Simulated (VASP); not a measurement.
# MoSeS in VASP: single point with PBEsol+D3(BJ)

Aim: the single point of MoSeS with PBEsol+D3(BJ).

Program: VASP 6.6.1. These are calculated values, not measurements. Logs are shortened: lines on timing, memory, paths and dates and some standing lists are left out, and cuts for length are marked.

## (1) The cell of the first run

The cell holds a slab with vacuum, 3 atoms: a = 3.176 Å, b = 3.176 Å, c = 25.980 Å, α = 90.00°, β = 90.00°, γ = 120.00°.

## (2) Single point, PBEsol+D3(BJ)

The input, INCAR:

```
ALGO     = Normal         # electronic algorithm
DIPOL    = 0.5 0.5 0.359
EDIFF    = 1E-6           # SCF threshold, eV
ENCUT    = 400            # plane-wave cutoff, eV
GGA      = PS             # functional
GGA_COMPAT= False        
IDIPOL   = 3            
ISIF     = 2              # what is computed and relaxed
ISMEAR   = 0              # smearing method
IVDW     = 12             # dispersion correction
LASPH    = True           # aspherical terms in the spheres
LCHARG   = False          # write CHGCAR
LDIPOL   = True         
LREAL    = False          # projectors in reciprocal space
LWAVE    = False          # write WAVECAR
NBANDS   = 20             # bands
NELM     = 120            # most SCF steps
NELMDL   = -8           
PREC     = Accurate       # precision mode
SIGMA    = 0.04           # smearing width, eV
```

The input, KPOINTS:

```
k-points
0
Gamma
  12 12 1
```

The input, POSCAR:

```
MoSeS
1.0
    3.1756135791      0.0000000000      0.0000000000
   -1.5878067895      2.7501620321      0.0000000000
    0.0000000000      0.0000000000     25.9800000000
S Mo Se
1 1 1
Direct
    0.6666666667      0.3333333333      0.2980100462
    0.3333333333      0.6666666667      0.3569474150
    0.6666666667      0.3333333333      0.4223111252
```

Potentials or basis: VASP PAW PBE potentials, release 64 (S, Mo_sv, Se).

The run is started by

```console
> cat potpaw_PBE.64/S/POTCAR potpaw_PBE.64/Mo_sv/POTCAR potpaw_PBE.64/Se/POTCAR > POTCAR
> mpirun -np 1 vasp_std > vasp.out
```

OUTCAR:

```text
EDIFF = 1E-6
   ENCUT = 400
   GGA = PS
   ISIF = 2
   ISMEAR = 0
   IVDW = 12
   LASPH = True
   LREAL = False
   NELM = 120
   NELMDL = -8
   PREC = Accurate
 IVDW          = 12

 ion  position               nearest neighbor table
   1  0.667  0.333  0.298-   2 2.39   2 2.39   2 2.39
   2  0.333  0.667  0.357-   1 2.39   1 2.39   1 2.39   3 2.50   3 2.50   3 2.50
   3  0.667  0.333  0.422-   2 2.50   2 2.50   2 2.50

  LATTYP: Found a hexagonal cell.
 ALAT       =     3.1756135791
 C/A-ratio  =     8.1810961419

  Lattice vectors:

 A1 = (   3.1756135791,   0.0000000000,   0.0000000000)
 A2 = (  -1.5878067895,   2.7501620321,   0.0000000000)
 A3 = (   0.0000000000,   0.0000000000,  25.9800000000)

Analysis of symmetry for initial positions (statically):
=====================================================================
 Subroutine PRICEL returns:
 Original cell was already a primitive cell.

 Routine SETGRP: Setting up the symmetry group for a
 hexagonal supercell.

 Subroutine GETGRP returns: Found  6 space group operations
 (whereof  6 operations were pure point group operations)
 out of a pool of 24 trial point group operations.

The static configuration has the point symmetry C_3v.

Analysis of symmetry for dynamics (positions and initial velocities):
=====================================================================
 Subroutine PRICEL returns:
 Original cell was already a primitive cell.

 Routine SETGRP: Setting up the symmetry group for a
 hexagonal supercell.

 Subroutine GETGRP returns: Found  6 space group operations
 (whereof  6 operations were pure point group operations)
 out of a pool of 24 trial point group operations.

The dynamic configuration has the point symmetry C_3v.

 Subroutine INISYM returns: Found  6 space group operations
 (whereof  6 operations are pure point group operations),
 and found     1 'primitive' translations

----------------------------------------------------------------------------------------

                                     Primitive cell

  volume of cell :     226.8951

  direct lattice vectors                    reciprocal lattice vectors
     3.175613579  0.000000000  0.000000000     0.314899775  0.181807470  0.000000000
    -1.587806790  2.750162032  0.000000000     0.000000000  0.363614939  0.000000000
     0.000000000  0.000000000 25.980000000     0.000000000  0.000000000  0.038491147

  length of vectors
     3.175613579  3.175613579 25.980000000     0.363614939  0.363614939  0.038491147

  position of ions in fractional coordinates (direct lattice)
     0.666666667  0.333333333  0.298010046
     0.333333333  0.666666667  0.356947415
     0.666666667  0.333333333  0.422311125

  ion indices of the primitive-cell ions
   primitive index   ion index
                 1           1
                 2           2
                 3           3

----------------------------------------------------------------------------------------

 KPOINTS: k-points

Automatic generation of k-mesh.
 Grid dimensions read from file:
 generate k-points for:   12   12    1

 Generating k-lattice:

  Cartesian coordinates                     Fractional coordinates (reciprocal lattice)
     0.026241648  0.015150622  0.000000000     0.083333333 -0.000000000  0.000000000
     0.000000000  0.030301245  0.000000000     0.000000000  0.083333333  0.000000000
     0.000000000  0.000000000  0.038491147     0.000000000  0.000000000  1.000000000

  Length of vectors
     0.030301245  0.030301245  0.038491147

  Shift w.r.t. Gamma in fractional coordinates (k-lattice)
     0.000000000  0.000000000  0.000000000

 Subroutine IBZKPT returns following result:
 ===========================================

 Found     19 irreducible k-points:

 Following reciprocal coordinates:
            Coordinates               Weight
  0.000000  0.000000  0.000000      1.000000
  0.083333 -0.000000  0.000000      6.000000
  0.166667  0.000000  0.000000      6.000000
  0.250000  0.000000  0.000000      6.000000
  0.333333 -0.000000  0.000000      6.000000
  0.416667 -0.000000  0.000000      6.000000
[... 11 lines left out ...]
  0.333333  0.250000  0.000000     12.000000
  0.333333  0.333333  0.000000      2.000000
   k-points           NKPTS =     19   k-points in BZ     NKDIM =     19   number of bands    NBANDS=     20
   number of dos      NEDOS =    301   number of ions     NIONS =      3
   total plane-waves  NPLWV = 103680
   dimension x,y,z NGX =    24 NGY =   24 NGZ =  180
   dimension x,y,z NGXF=    48 NGYF=   48 NGZF=  360
   ions per type =               1   1   1
   NGX,Y,Z   is equivalent  to a cutoff of  12.56, 12.56, 11.52 a.u.
   NGXF,Y,Z  is equivalent  to a cutoff of  25.13, 25.13, 23.04 a.u.
 SYSTEM =  unknown system
   PREC   = accura    normal or accurate (medium, high low for compatibility)
   ISTART =      0    job   : 0-new  1-cont  2-samecut
   ICHARG =      2    charge: 1-file 2-atom 10-const
   ISPIN  =      1    spin polarized calculation?
   LNONCOLLINEAR =      F non collinear calculations
   LSORBIT =      F    spin-orbit coupling
   LASPH  =      T    aspherical Exc in radial PAW
   ENCUT  =  400.0 eV  29.40 Ry    5.42 a.u.   5.18  5.18 42.37*2*pi/ulx,y,z
   NELM   =    120;   NELMIN=  2; NELMDL= -8     # of ELM steps
   EDIFF  = 0.1E-05   stopping-criterion for ELM
   LREAL  =      F    real-space projection
   EDIFFG = 0.1E-04   stopping-criterion for IOM
   NSW    =      0    number of steps for IOM
   IBRION =     -1    ionic relax: 0-MD 1-quasi-New 2-CG
   NFREE  =      0    steps in history (QN), initial steepest desc. (CG)
   ISIF   =      2    stress and relaxation
   ISYM   =      2    0-nonsym 1-usesym 2-fastsym
   POTIM  = 0.5000    time-step for ionic-motion
   TEBEG  =    0.0;   TEEND  =   0.0 temperature during run
   PSTRESS=    0.0 pullay stress
   NELECT =      26.0000    total number of electrons
   NUPDOWN=      -1.0000    fix difference up-down
   EMIN   =  10.00;   EMAX   =-10.00  energy-range for DOS
   EFERMI =   0.00;   METHOD = LEGACY
   ISMEAR =     0;   SIGMA  =   0.04  broadening in eV -4-tet -1-fermi 0-gaus
   EFERMI_NEDOS =   21; number of points for ismear=-14 and -15
   IALGO  =     38    algorithm
   IMIX   =      4    mixing-type and parameters
     AMIX     =   0.40;   BMIX     =  1.00
     AMIX_MAG =   1.60;   BMIX_MAG =  1.00
  volume/ion in A,a.u.               =      75.63       510.39
  Fermi-wavevector in a.u.,A,eV,Ry     =   0.795166  1.502645  8.602805  0.632288
  Thomas-Fermi vector in A             =   1.901440
   LORBIT       =      0    0 simple, 1 ext, 2 COOP (PROOUT), +10 PAW based schemes
   GGA     = PS    functional components
   LHFCALC =     F    Hartree Fock is set to
   AEXX    =    0.0000 exact exchange contribution
   IVDW    =    12    specifies the selected vdW correction
   LEPSILON=     F    determine dielectric tensor
   LRPA    =     F    only Hartree local field effects (RPA)
 non-spin polarized calculation
 Gauss-broadening in eV      SIGMA  =   0.04
  energy-cutoff  :      400.00
  volume of cell :      226.90
 maximum number of plane-waves:      4153
 NGX is ok and might be reduce to    24
   NGX = 11   NGY = 11   NGZ = 85

 dipolmoment           0.000000      0.000000      0.000016 electrons x Angstroem

 number of electron      25.9999998 magnetization

 dipolmoment           0.000000      0.000000     -0.033939 electrons x Angstroem

 Free energy of the ion-electron system (eV)
  ---------------------------------------------------
  ext. energy  EPLUGINS =         0.00000000
  ---------------------------------------------------
  free energy    TOTEN  =       -22.47154787 eV

  energy without entropy =      -22.47154787  energy(sigma->0) =      -22.47154787

 E-fermi :  -2.4596     XC(G=0):  -3.0757

 val. band max:       -2.6432656971   @ k =   0.3333   0.3333   0.0000
 cond. band min:      -0.9071365465   @ k =   0.1667   0.1667   0.0000
 fundamental gap:      1.7361291506
 Fermi energy:        -2.4596246014

 k-point     1 :       0.0000    0.0000    0.0000
  band No.  band energies     occupation
      1     -63.2771      2.00000
      2     -37.5172      2.00000
      3     -37.2419      2.00000
      4     -37.2419      2.00000
      5     -17.1201      2.00000
      6     -15.7302      2.00000
[... 12 lines left out ...]
     19       2.9819      0.00000
     20       3.0047      0.00000

 k-point     2 :       0.0833   -0.0000    0.0000
  band No.  band energies     occupation
      1     -63.2745      2.00000
      2     -37.5118      2.00000
      3     -37.2686      2.00000
      4     -37.2479      2.00000
      5     -17.0120      2.00000
      6     -15.6763      2.00000
[... 12 lines left out ...]
     19       3.1377      0.00000
     20       3.1614      0.00000

 k-point     3 :       0.1667    0.0000    0.0000
  band No.  band energies     occupation
      1     -63.2673      2.00000
      2     -37.4969      2.00000
      3     -37.3410      2.00000
      4     -37.2644      2.00000
      5     -16.7021      2.00000
      6     -15.5227      2.00000
[... 12 lines left out ...]
     19       3.5500      0.00000
     20       3.5726      0.00000

 k-point     4 :       0.2500    0.0000    0.0000
  band No.  band energies     occupation
      1     -63.2574      2.00000
      2     -37.4766      2.00000
      3     -37.4388      2.00000
      4     -37.2869      2.00000
      5     -16.2366      2.00000
      6     -15.2951      2.00000
[... 314 lines left out ...]
 k-point    18 :       0.3333    0.2500    0.0000
  band No.  band energies     occupation
      1     -63.2339      2.00000
      2     -37.5631      2.00000
      3     -37.4441      2.00000
      4     -37.4282      2.00000
      5     -14.8612      2.00000
      6     -14.5848      2.00000
[... 12 lines left out ...]
     19       5.3559      0.00000
     20       6.4499      0.00000

 k-point    19 :       0.3333    0.3333    0.0000
  band No.  band energies     occupation
      1     -63.2326      2.00000
      2     -37.5340      2.00000
      3     -37.4893      2.00000
      4     -37.4255      2.00000
      5     -14.7761      2.00000
      6     -14.5266      2.00000
[... 12 lines left out ...]
     19       4.5493      0.00000
     20       6.8228      0.00000

------------------------ aborting loop because EDIFF is reached ----------------------------------------

 vacuum level on the upper side and lower side of the slab       (xc-potential included)        -0.354         0.334

 Edisp (eV)   -0.81151

 E8    (eV) :    -0.5435

  FORCE on cell =-STRESS in cart. coord.  units (eV):
  Direction    XX          YY          ZZ          XY          YZ          ZX
  --------------------------------------------------------------------------------------
  -------------------------------------------------------------------------------------
  Total       0.02759     0.02759     0.16219     0.00000    -0.00000    -0.00000
  in kB       0.19482     0.19482     1.14530     0.00000    -0.00000    -0.00000
  external pressure =        0.51 kB  Pullay stress =        0.00 kB

 VOLUME and BASIS-vectors are now :
 -----------------------------------------------------------------------------
  energy-cutoff  :      400.00
  volume of cell :      226.90
      direct lattice vectors                 reciprocal lattice vectors
     3.175613579  0.000000000  0.000000000     0.314899775  0.181807470  0.000000000
    -1.587806790  2.750162032  0.000000000     0.000000000  0.363614939  0.000000000
     0.000000000  0.000000000 25.980000000     0.000000000  0.000000000  0.038491147

 POSITION                                       TOTAL-FORCE (eV/Angst)
 -----------------------------------------------------------------------------------
      1.58781      0.91672      7.74230         0.000000     -0.000000     -0.016166
     -0.00000      1.83344      9.27349         0.000000      0.000000     -0.133020
      1.58781      0.91672     10.97164        -0.000000     -0.000000      0.149187
 -----------------------------------------------------------------------------------
    total drift:                                0.000000     -0.000000      0.000157

  FREE ENERGIE OF THE ION-ELECTRON SYSTEM (eV)
  ---------------------------------------------------
  free  energy   TOTEN  =       -23.2830618635 eV

  energy  without entropy=      -23.2830618635  energy(sigma->0) =      -23.28306186

 vacuum level on the upper side and lower side of the slab         2.634         3.338
```

It took 1.9 min on 1 thread of Intel Xeon (Emerald Rapids), shared host; peak memory 0.32 GiB.

Results:

```
Free energy                : -23.2831 eV
Largest force              : 0.149 eV/Å
Band gap on the k mesh     : 1.74 eV (least direct gap 1.80 eV)
Dispersion energy per atom : -0.271 eV
```

Forces in eV/Å, atoms in the order of the input:
```
S    0.000  0.000 -0.016
Mo   0.000  0.000 -0.133
Se   0.000  0.000  0.149
```

Caveat: the PAW data sets were made with another functional, which shifts forces and pressure a little.
